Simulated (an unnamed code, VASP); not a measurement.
**H: VASP beside the unnamed code**

```
H
1.0
     5.29960    0.00000    0.00000
    -2.64980    4.58959    0.00000
     0.00000    0.00000    4.13790
H
2
Cartesian
  0.0000 3.0597 1.0345
  2.6498 1.5299 3.1034
```

Alike in both runs: task single point; functional PBE; k mesh 6 × 6 × 6; occupations gaussian, width 0.05 eV; collinear spin.

|  | VASP | unnamed code |
| --- | --- | --- |
| version | VASP 6.6.1 | unnamed code |
| potentials or method | VASP PAW PBE potentials, release 64 (H) | scalar-relativistic, plane waves, PAW |
| plane-wave cutoff (eV) | 520 | 520 |
| valence electrons in the cell | 2 | 2 |

```tsv
	VASP	unnamed code	unnamed code less VASP
gap on the k mesh at the Fermi level (eV)	6.72	6.72	+0.001
least direct gap on the mesh (eV)	7.27	7.27	+0.001
pressure (GPa)	0.0	0.1	+0.03
net moment per atom (μB)	1.00	1.00	0.000
size of the moment on the site where the two differ most (μB)	0.38	0.94	+0.563
```

Site moments also hang on the region over which each program counts them. The unnamed code's warnings: nearly empty spin channel levels not settled, published levels not confirmed.

Time and hardware:

- unnamed code: 15 s of wall time on 1 thread of an Arm Neoverse V1, started by `dft run input.yaml --threads 1 --pin off --max-ram 2048MiB --backend cpu --events-out ev --progress --plain --runs-dir out`.

Each time is that of a single run on a shared host, so it is rough. A run may also have computed things that aren't shown. The unnamed code was a development build. These times show the scale of the cost.
